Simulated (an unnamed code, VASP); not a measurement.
**Two plane-wave programs on GaN**

```
Ga N
1.0
     3.18310    0.00000    0.00000
    -1.59155    2.75664    0.00000
     0.00000    0.00000    5.18360
Ga N
2 2
Direct
  0.33333 0.66667 0.97982
  0.66667 0.33333 0.51840
  0.33333 0.66667 0.37413
  0.66667 0.33333 0.87765
```

Change from the starting cell: mode 6 (335.5 1/cm) frozen in, largest displacement -0.100 Å.

Alike in both runs: task single point; functional r2SCAN; k mesh 12 × 12 × 6; occupations gaussian, width 0.05 eV; no spin polarisation.

|  | VASP | unnamed code |
| --- | --- | --- |
| version | VASP 6.6.1 | unnamed code |
| potentials or method | VASP PAW PBE potentials, release 64 (Ga_d, N), cutoff 520 eV | scalar-relativistic, plane waves, PAW |
| valence electrons in the cell | 36 | 36 |

VASP gave:

| Item | Value |
| --- | --- |
| gap on the k mesh at the Fermi level (eV) | 1.88 |
| least direct gap on the mesh (eV) | 1.88 |
| pressure (GPa) | 2.6 |
| traceless stress, the component that is largest in VASP (GPa) | 0.71 |
| rms of the force components (eV/Å) | 1.215 |

Estimate the unnamed code's values.

gap on the k mesh at the Fermi level (eV): 1.90; least direct gap on the mesh (eV): 1.90; pressure (GPa): 1.4; traceless stress, the component that is largest in VASP (GPa): 0.77; rms of the force components (eV/Å): 1.201.

VASP's potentials were made for PBE, not for r2SCAN. Atom by atom the forces differ by 0.016 eV/Å (rms over components).

Cost of the runs:

- unnamed code: 12 s of wall time on 2 threads of a virtual AMD Turin (Zen 5), started by `dft run input.yaml --threads 2 --pin off --max-ram 5120MiB --backend cpu --events-out ev --progress --plain --runs-dir out`.

Each run was timed once on a shared host, so it is rough. A run may also have computed things that aren't shown. The unnamed code was a development build.
